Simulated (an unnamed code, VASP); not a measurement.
**One calculation of CdO, two programs**

```
Cd O
1.0
     0.00000    2.30497    2.30497
     2.30497    0.00000    2.30497
     2.30497    2.30497    0.00000
Cd O
1 1
Direct
  0.00000 0.00000 0.00000
  0.50000 0.50000 0.50000
```

Alike in both runs: task single point; functional r2SCAN; k mesh 8 × 8 × 8; occupations fermi-dirac, width 0.02 eV; no spin polarisation.

```csv
,VASP,unnamed code
version,VASP 6.6.1,unnamed code
potentials or method,"VASP PAW PBE potentials, release 64 (Cd_sv_GW, O)","plane waves, PAW"
plane-wave cutoff (eV),770,500
valence electrons in the cell,26,26
```

The unnamed code gave:

* pressure (GPa): 10.6

Q: Which values does VASP return?

A: Pressure (GPa): 10.2.

VASP's potentials were made for PBE, not for r2SCAN.

How long it took:

- unnamed code: 1.2 s of wall time on 2 threads of an Arm Neoverse V1, started by `dft run input.yaml --threads 2 --pin off --max-ram 2764MiB --backend cpu --events-out ev --progress --plain --runs-dir out`.

Each run was timed once on a host shared with other jobs, which can slow it. A time includes anything else that the run computed. The unnamed code was a development build.
